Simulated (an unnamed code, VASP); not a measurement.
# TiTe2: VASP beside the unnamed code

INCAR

```
SYSTEM = TiTe2
ALGO = Normal
EDIFF = 1E-7
ENCUT = 520
GGA = RE
ISIF = 2
ISMEAR = -1
LASPH = .True.
LCHARG = .False.
LREAL = .False.
LWAVE = .False.
NBANDS = 19
NELM = 60
PREC = Accurate
SIGMA = 0.05
```

Contents of KPOINTS:

```
k-points
0
Gamma
  8 8 4
  0 0 0
```

File POSCAR:

```
TiTe2
1.0
    3.7770000000      0.0000000000      0.0000000000
   -1.8885000000      3.2709779501      0.0000000000
    0.0000000000      0.0000000000      6.4980000000
Te Ti
2 1
Direct
    0.3333333333      0.6666666667      0.7372000000
    0.6666666667      0.3333333333      0.2628000000
    0.0000000000      0.0000000000      0.0000000000
```

The input input.yaml:

```yaml
crystal:
  lattice:
    - [3.777, 0.0, 0.0]
    - [-1.8885, 3.2709779501, 0.0]
    - [0.0, 0.0, 6.498]
  atoms:
    - { symbol: Te, position: [0.3333333333, 0.6666666667, 0.7372] }
    - { symbol: Te, position: [0.6666666667, 0.3333333333, 0.2628] }
    - { symbol: Ti, position: [0.0, 0.0, 0.0] }
hamiltonian:
  xc: revpbe
  pseudopotentials: { kind: paw }
kpoints:
  mp_grid: { grid: [8, 8, 4] }
  band_path:
    path:
      - [[0.0, 0.0, 0.0], [0.5, 0.0, 0.0], [0.3333333333, 0.3333333333, 0.0], [0.0, 0.0, 0.0], [0.0, 0.0, 0.5], [0.5, 0.0, 0.5], [0.3333333333, 0.3333333333, 0.5], [0.0, 0.0, 0.5]]
      - [[0.5, 0.0, 0.5], [0.5, 0.0, 0.0]]
      - [[0.3333333333, 0.3333333333, 0.0], [0.3333333333, 0.3333333333, 0.5]]
    npoints: 14
scf:
  occupations: { method: fermi_dirac, width: 0.05 }
  n_extra_bands: 7
output:
  forces: true
  stress: true
  eigenvalues: true
  fatbands: true
```

Alike in both runs: functional revPBE; k mesh 8 × 8 × 4; occupations fermi-dirac, width 0.05 eV; no spin polarisation.

|  | VASP | unnamed code |
| --- | --- | --- |
| version | VASP 6.6.1 | unnamed code |
| potentials or method | VASP PAW PBE potentials, release 64 (Te, Ti_sv) | unnamed-code PAW |
| plane-wave cutoff (eV) | 520 | 420 |
| valence electrons in the cell | 24 | 44 |
| task | single point | band structure |

VASP gave:

```
gap on the k mesh at the Fermi level (eV)                     : none
pressure (GPa)                                                : 2.3
traceless stress, the component that is largest in VASP (GPa) : 0.46
rms of the force components (eV/Å)                            : 0.037
```

Q: What did the unnamed code give for the same quantities?

A: gap on the k mesh at the Fermi level (eV): none; pressure (GPa): 2.3; traceless stress, the component that is largest in VASP (GPa): 0.45; rms of the force components (eV/Å): 0.034.

VASP's potentials were made for PBE, not for revPBE. Atom by atom the forces differ by 0.003 eV/Å (rms over components). A gap of «none» marks a metal or a gap that the smearing closes. The functional is the same, so the differences come from potentials, cutoffs and numerics. VASP's potentials hold 24 valence electrons a cell and the unnamed code's 44, so a difference there can come from the potentials and not from the codes.

Spin-orbit coupling is off throughout.

Cost of the runs:

|  | VASP | unnamed code |
| --- | --- | --- |
| wall time | not given | 3.4 s |
| run on | 1 core | 2 threads |
| processor | AMD EPYC 9R45 (Zen 5) | Intel Xeon 6975P-C (Granite Rapids) |
| launch command | `mpirun -np 1 vasp_std > vasp.out` | `dft run input.yaml --threads 2 --pin off --max-ram 5632MiB --backend cpu --events-out ev --progress --plain --runs-dir out` |

Each time is that of a single run on a host shared with other jobs, which can slow it. A run may also have computed things that aren't shown. The unnamed code was a development build. These times show the scale of the cost.
